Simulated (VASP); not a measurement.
Wanted: the native input for a VASP 6.6.1 run.

```
Task                   : relaxation of the atoms
Functional             : PBEsol
Potentials or basis    : VASP PAW PBE potentials, release 64 (Si)
Cutoff                 : 520 eV
k mesh                 : 2 × 2 × 2
Occupations            : gaussian, width 0.02 eV
Spin                   : no spin polarisation
Dipole correction      : no
Further INCAR settings : LREAL = Auto; ALGO = Normal; EDIFF = 1e-06; IBRION = 2; EDIFFG = -0.03; NSW = 80
```

The structure of Si (a cell with a defect) lies in POSCAR:

```
Si
1.0
    0.0000000000      5.4300000000      5.4300000000
    5.4300000000      0.0000000000      5.4300000000
    5.4300000000      5.4300000000      0.0000000000
Si
17
Direct
    0.0000000000      0.0000000000      0.0000000000
    0.1250000000      0.1250000000      0.1250000000
    0.0000000000      0.0000000000      0.5000000000
    0.1250000000      0.1250000000      0.6250000000
    0.0000000000      0.5000000000      0.0000000000
    0.1250000000      0.6250000000      0.1250000000
    0.0000000000      0.5000000000      0.5000000000
    0.1250000000      0.6250000000      0.6250000000
    0.5000000000      0.0000000000      0.0000000000
    0.6250000000      0.1250000000      0.1250000000
    0.5000000000      0.0000000000      0.5000000000
    0.6250000000      0.1250000000      0.6250000000
    0.5000000000      0.5000000000      0.0000000000
    0.6250000000      0.6250000000      0.1250000000
    0.5000000000      0.5000000000      0.5000000000
    0.6250000000      0.6250000000      0.6250000000
    0.7498355200      0.7507915200      0.7480635900
```

One way to write it, as run:

INCAR

```
SYSTEM = Si
PREC = Accurate ; ENCUT = 520
EDIFF = 1E-6 ; ISMEAR = 0
SIGMA = 0.02 ; LREAL = Auto
LASPH = .TRUE. ; NELM = 100
ALGO = Normal ; ISIF = 2
LWAVE = .FALSE. ; LCHARG = .FALSE.
GGA = PS ; IBRION = 2
NSW = 80 ; EDIFFG = -0.03
```

KPOINTS

```
Automatic mesh
0
G
  2 2 2
  0 0 0
```

Potentials or basis: VASP PAW PBE potentials, release 64 (Si).

The run is started by

```sh
$ cat potpaw_PBE.64/Si/POTCAR > POTCAR
$ mpirun -np 1 vasp_std > vasp.out
```

It gave:

```yaml
Energy_gained_by_relaxing: 6.8 meV/atom
Ionic_steps: 7
Pressure_after_relaxing: 3.5 GPa
Largest_force_after_relaxing: 0.017 eV/Å
Band_gap_on_the_k_mesh: zero (bands 34 and 35 overlap by 0.25 eV)
```

Caveat: the k points lie up to 0.50 Å⁻¹ apart; the PAW data sets were made with another functional, which shifts forces and pressure a little.

It took 9.6 min on 1 thread of Intel(R) Xeon(R) Platinum 8488C (Sapphire Rapids), on a shared host, peak memory 0.52 GiB.
